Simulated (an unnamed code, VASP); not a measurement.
**Two plane-wave programs on MoSeS**

The input POSCAR:

```
MoSeS
1.0
    3.2525386376      0.0000000000      0.0000000000
   -1.6262693188      2.8167810870      0.0000000000
    0.0000000000      0.0000000000     30.2913619384
Mo S Se
1 1 1
Direct
    0.0000000000      0.0000000000      0.2996197720
    0.3333333333      0.6666666667      0.3495396330
    0.6666666667      0.3333333333      0.2421838122
```

File INCAR.step1:

```
SYSTEM = MoSeS
  PREC = Accurate
  ENCUT = 400
  EDIFF = 1E-5
  ISMEAR = -1
  SIGMA = 0.02
  LREAL = .FALSE.
  LASPH = .TRUE.
  NELM = 120
  ALGO = Normal
  ISIF = 2
  LWAVE = .TRUE.
  LCHARG = .FALSE.
  LDIPOL = .TRUE.
  IDIPOL = 3
  DIPOL = 0.5 0.5 0.297
  GGA = PE
  NBANDS = 20
  GGA_COMPAT = .FALSE.
  NELMDL = -8
```

The input INCAR.step2:

```
SYSTEM = MoSeS
  PREC = Accurate
  ENCUT = 400
  EDIFF = 1E-6
  ISMEAR = -1
  SIGMA = 0.02
  LREAL = .FALSE.
  LASPH = .TRUE.
  NELM = 120
  ALGO = Normal
  ISIF = 2
  LWAVE = .FALSE.
  LCHARG = .FALSE.
  LDIPOL = .TRUE.
  IDIPOL = 3
  DIPOL = 0.5 0.5 0.297
  GGA = PE
  LHFCALC = .TRUE.
  AEXX = 0.25
  PRECFOCK = Normal
  ISTART = 1
  NBANDS = 20
  GGA_COMPAT = .FALSE.
```

Contents of KPOINTS:

```
Automatic mesh
0
G
  6 6 1
  0 0 0
```

Input for the unnamed code:

```yaml
crystal:
  lattice:
    - [3.2525386376, 0.0, 0.0]
    - [-1.6262693188, 2.816781087, 0.0]
    - [0.0, 0.0, 30.2913619384]
  atoms:
    - { symbol: Mo, position: [0.0, 0.0, 0.299619772] }
    - { symbol: S, position: [0.3333333333, 0.6666666667, 0.349539633] }
    - { symbol: Se, position: [0.6666666667, 0.3333333333, 0.2421838122] }
  periodic: [true, true, false]
kpoints:
  mp_grid: { grid: [6, 6, 1] }
hamiltonian:
  xc: pbe0
scf:
  occupations: { method: fermi_dirac, width: 0.02 }
  n_extra_bands: 4
output:
  forces: true
  stress: true
  eigenvalues: true
```

Alike in both runs: task single point; functional PBE0; k mesh 6 × 6 × 1; occupations fermi-dirac, width 0.02 eV; no spin polarisation.

|  | VASP | unnamed code |
| --- | --- | --- |
| version | VASP 6.6.1 | unnamed code |
| potentials or method | VASP PAW PBE potentials, release 64 (Mo_sv, S, Se) | plane waves, PAW |
| plane-wave cutoff (eV) | 400 | 420 |
| valence electrons in the cell | 26 | 36 |

|  | VASP | unnamed code | unnamed code less VASP |
| --- | --- | --- | --- |
| rms of the force components (eV/Å) | 0.202 | 0.206 | +0.0040 |

Atom by atom the forces differ by 0.012 eV/Å (rms over components). VASP's potentials hold 26 valence electrons a cell and the unnamed code's 36, so a difference there can come from the potentials and not from the codes. The unnamed code's warnings: filled band counts differ across k points, stress exchange threshold loose, stress scf threshold loose.

The k mesh is coarse, so the values compare programs but aren't converged.
